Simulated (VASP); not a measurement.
# Sn (Fm-3m) in VASP: further runs, part 2 of 2

VASP 6.6.1. Earlier steps stand in the parts before.

**3. Single point, PBE**

This run uses another cell than the first one, of 29.04 Å³/atom.

Contents of INCAR:

```
ALGO     = Normal         # electronic algorithm
EDIFF    = 1E-6           # SCF threshold, eV
ENCUT    = 520            # plane-wave cutoff, eV
GGA      = PE             # functional
ISIF     = 2              # what is computed and relaxed
ISMEAR   = -1             # smearing method
LASPH    = True           # aspherical terms in the spheres
LCHARG   = False          # write CHGCAR
LREAL    = False          # projectors in reciprocal space
LWAVE    = False          # write WAVECAR
NBANDS   = 13             # bands
NELM     = 60             # most SCF steps
PREC     = Accurate       # precision mode
SIGMA    = 0.06122561905347299 # smearing width, eV
```

Contents of KPOINTS:

```
k-points
0
Gamma
  39 39 39
```

Contents of POSCAR:

```
Sn
1.0
    0.0000000000      2.4397515424      2.4397515424
    2.4397515424      0.0000000000      2.4397515424
    2.4397515424      2.4397515424      0.0000000000
Sn
1
Direct
    0.0000000000      0.0000000000      0.0000000000
```

Potentials or basis: VASP PAW PBE potentials, release 64 (Sn_d).

Started as:

```
$ cat potpaw_PBE.64/Sn_d/POTCAR > POTCAR
$ mpirun -np 1 vasp_std > vasp.out
```

OUTCAR:

```text
EDIFF = 1E-6
   ENCUT = 520
   GGA = PE
   ISIF = 2
   ISMEAR = -1
   LASPH = True
   LREAL = False
   NELM = 60
   PREC = Accurate

 ion  position               nearest neighbor table
   1  0.000  0.000  0.000-

  LATTYP: Found a face centered cubic cell.
 ALAT       =     4.8795030848

  Lattice vectors:

 A1 = (   0.0000000000,   2.4397515424,   2.4397515424)
 A2 = (   2.4397515424,   0.0000000000,   2.4397515424)
 A3 = (   2.4397515424,   2.4397515424,   0.0000000000)

Analysis of symmetry for initial positions (statically):
=====================================================================
 Subroutine PRICEL returns:
 Original cell was already a primitive cell.

 Routine SETGRP: Setting up the symmetry group for a
 face centered cubic supercell.

 Subroutine GETGRP returns: Found 48 space group operations
 (whereof 48 operations were pure point group operations)
 out of a pool of 48 trial point group operations.

The static configuration has the point symmetry O_h .

Analysis of symmetry for dynamics (positions and initial velocities):
=====================================================================
 Subroutine PRICEL returns:
 Original cell was already a primitive cell.

 Routine SETGRP: Setting up the symmetry group for a
 face centered cubic supercell.

 Subroutine GETGRP returns: Found 48 space group operations
 (whereof 48 operations were pure point group operations)
 out of a pool of 48 trial point group operations.

The dynamic configuration has the point symmetry O_h .

 Subroutine INISYM returns: Found 48 space group operations
 (whereof 48 operations are pure point group operations),
 and found     1 'primitive' translations

----------------------------------------------------------------------------------------

                                     Primitive cell

  volume of cell :      29.0447

  direct lattice vectors                    reciprocal lattice vectors
     0.000000000  2.439751542  2.439751542    -0.204938901  0.204938901  0.204938901
     2.439751542  0.000000000  2.439751542     0.204938901 -0.204938901  0.204938901
     2.439751542  2.439751542  0.000000000     0.204938901  0.204938901 -0.204938901

  length of vectors
     3.450329720  3.450329720  3.450329720     0.354964589  0.354964589  0.354964589

  position of ions in fractional coordinates (direct lattice)
     0.000000000  0.000000000  0.000000000

  ion indices of the primitive-cell ions
   primitive index   ion index
                 1           1

----------------------------------------------------------------------------------------

 KPOINTS: k-points

Automatic generation of k-mesh.
 Grid dimensions read from file:
 generate k-points for:   39   39   39

 Generating k-lattice:

  Cartesian coordinates                     Fractional coordinates (reciprocal lattice)
    -0.005254844  0.005254844  0.005254844     0.025641026  0.000000000  0.000000000
     0.005254844 -0.005254844  0.005254844     0.000000000  0.025641026  0.000000000
     0.005254844  0.005254844 -0.005254844     0.000000000  0.000000000  0.025641026

  Length of vectors
     0.009101656  0.009101656  0.009101656

  Shift w.r.t. Gamma in fractional coordinates (k-lattice)
     0.000000000  0.000000000  0.000000000

 Subroutine IBZKPT returns following result:
 ===========================================

 Found   1540 irreducible k-points:

 Following reciprocal coordinates:
            Coordinates               Weight
  0.000000  0.000000  0.000000      1.000000
  0.025641  0.000000  0.000000      8.000000
  0.051282  0.000000  0.000000      8.000000
  0.076923  0.000000  0.000000      8.000000
  0.102564  0.000000  0.000000      8.000000
  0.128205  0.000000  0.000000      8.000000
[... 16 lines left out ...]
  0.076923  0.025641  0.000000     24.000000
  0.102564  0.025641  0.000000     24.000000
 [... further k-points ...]
   k-points           NKPTS =   1540   k-points in BZ     NKDIM =   1540   number of bands    NBANDS=     13
   number of dos      NEDOS =    301   number of ions     NIONS =      1
   total plane-waves  NPLWV =  21952
   dimension x,y,z NGX =    28 NGY =   28 NGZ =   28
   dimension x,y,z NGXF=    56 NGYF=   56 NGZF=   56
   ions per type =               1
   NGX,Y,Z   is equivalent  to a cutoff of  13.49, 13.49, 13.49 a.u.
   NGXF,Y,Z  is equivalent  to a cutoff of  26.98, 26.98, 26.98 a.u.
 SYSTEM =  unknown system
   PREC   = accura    normal or accurate (medium, high low for compatibility)
   ISTART =      0    job   : 0-new  1-cont  2-samecut
   ICHARG =      2    charge: 1-file 2-atom 10-const
   ISPIN  =      1    spin polarized calculation?
   LNONCOLLINEAR =      F non collinear calculations
   LSORBIT =      F    spin-orbit coupling
   LASPH  =      T    aspherical Exc in radial PAW
   ENCUT  =  520.0 eV  38.22 Ry    6.18 a.u.   6.42  6.42  6.42*2*pi/ulx,y,z
   NELM   =     60;   NELMIN=  2; NELMDL= -5     # of ELM steps
   EDIFF  = 0.1E-05   stopping-criterion for ELM
   LREAL  =      F    real-space projection
   EDIFFG = 0.1E-04   stopping-criterion for IOM
   NSW    =      0    number of steps for IOM
   IBRION =     -1    ionic relax: 0-MD 1-quasi-New 2-CG
   NFREE  =      0    steps in history (QN), initial steepest desc. (CG)
   ISIF   =      2    stress and relaxation
   ISYM   =      2    0-nonsym 1-usesym 2-fastsym
   POTIM  = 0.5000    time-step for ionic-motion
   TEBEG  =    0.0;   TEEND  =   0.0 temperature during run
   PSTRESS=    0.0 pullay stress
   NELECT =      14.0000    total number of electrons
   NUPDOWN=      -1.0000    fix difference up-down
   EMIN   =  10.00;   EMAX   =-10.00  energy-range for DOS
   EFERMI =   0.00;   METHOD = LEGACY
   ISMEAR =    -1;   SIGMA  =   0.06  broadening in eV -4-tet -1-fermi 0-gaus
   EFERMI_NEDOS =   21; number of points for ismear=-14 and -15
   IALGO  =     38    algorithm
   IMIX   =      4    mixing-type and parameters
     AMIX     =   0.40;   BMIX     =  1.00
     AMIX_MAG =   1.60;   BMIX_MAG =  1.00
  volume/ion in A,a.u.               =      29.04       196.00
  Fermi-wavevector in a.u.,A,eV,Ry     =   1.283597  2.425646 22.417236  1.647620
  Thomas-Fermi vector in A             =   2.415840
   LORBIT       =      0    0 simple, 1 ext, 2 COOP (PROOUT), +10 PAW based schemes
   GGA     = PE    functional components
   LHFCALC =     F    Hartree Fock is set to
   AEXX    =    0.0000 exact exchange contribution
   IVDW    =     0    specifies the selected vdW correction
   LEPSILON=     F    determine dielectric tensor
   LRPA    =     F    only Hartree local field effects (RPA)
 non-spin polarized calculation
  energy-cutoff  :      520.00
  volume of cell :       29.04
 maximum number of plane-waves:       801
 NGX is ok and might be reduce to    28

 number of electron      13.9999997 magnetization

 Free energy of the ion-electron system (eV)
  ---------------------------------------------------
  ext. energy  EPLUGINS =         0.00000000
  ---------------------------------------------------
  free energy    TOTEN  =        -3.78342653 eV

  energy without entropy =       -3.77637994  energy(sigma->0) =       -3.77990323

 E-fermi :   7.3863     XC(G=0): -10.0561

 val. band max:        7.3826102494   @ k =   0.3077   0.0513   0.0256
 cond. band min:       7.3899360105   @ k =  -0.2821   0.4872   0.2051
 fundamental gap:      0.0073257612
 Fermi energy:         7.3863323803

 k-point     1 :       0.0000    0.0000    0.0000
  band No.  band energies     occupation
      1     -14.1774      2.00000
      2     -14.1773      2.00000
      3     -14.1773      2.00000
      4     -14.1158      2.00000
      5     -14.1158      2.00000
      6      -3.3080      2.00000
      7      14.5261      0.00000
      8      14.5261      0.00000
      9      14.5261      0.00000
     10      17.8876      0.00000
     11      18.7960      0.00000
     12      18.7960      0.00000
     13      18.7960      0.00000
[... 353 lines left out ...]
 k-point    24 :       0.1026    0.0256    0.0000
  band No.  band energies     occupation
      1     -14.1777      2.00000
      2     -14.1711      2.00000
      3     -14.1704      2.00000
      4     -14.1175      2.00000
      5     -14.1142      2.00000
      6      -3.1247      2.00000
      7      12.8794      0.00000
      8      14.0547      0.00000
      9      14.3679      0.00000
     10      17.1131      0.00000
     11      19.0906      0.00000
     12      19.4867      0.00000
     13      20.4165      0.00000

 [... further k-points ...]

------------------------ aborting loop because EDIFF is reached ----------------------------------------

  FORCE on cell =-STRESS in cart. coord.  units (eV):
  Direction    XX          YY          ZZ          XY          YZ          ZX
  --------------------------------------------------------------------------------------
  -------------------------------------------------------------------------------------
  Total       -0.2882656     -0.2882656     -0.2882656      0.0000000      0.0000000      0.0000000
  in kB      -15.9014440    -15.9014440    -15.9014440      0.0000000      0.0000000      0.0000000
  external PRESSURE =     -15.9014440 kB  Pullay stress =       0.0000000 kB

 VOLUME and BASIS-vectors are now :
 -----------------------------------------------------------------------------
  energy-cutoff  :      520.00
  volume of cell :       29.04
      direct lattice vectors                 reciprocal lattice vectors
     0.000000000  2.439751542  2.439751542    -0.204938901  0.204938901  0.204938901
     2.439751542  0.000000000  2.439751542     0.204938901 -0.204938901  0.204938901
     2.439751542  2.439751542  0.000000000     0.204938901  0.204938901 -0.204938901

 POSITION                                       TOTAL-FORCE (eV/Angst)
 -----------------------------------------------------------------------------------
      0.00000      0.00000      0.00000        -0.000000      0.000000     -0.000000
 -----------------------------------------------------------------------------------
    total drift:                               -0.000000      0.000000      0.000000

  FREE ENERGIE OF THE ION-ELECTRON SYSTEM (eV)
  ---------------------------------------------------
  free  energy   TOTEN  =        -3.7834265255 eV

  energy  without entropy=       -3.7763799358  energy(sigma->0) =       -3.77990323
```

Wall time 7.4 min (1 thread of Oxide Virtual Turin-like, shared host); peak memory 0.57 GiB.

Results:

| Quantity | Value |
| --- | --- |
| Free energy | -3.7834 eV |
| Pressure | -1.6 GPa |
| Band gap on the k mesh | zero (bands 7 and 8 overlap by 9.01 eV) |

Caveat: spin-orbit coupling is left out, which moves the levels of the heavy elements.
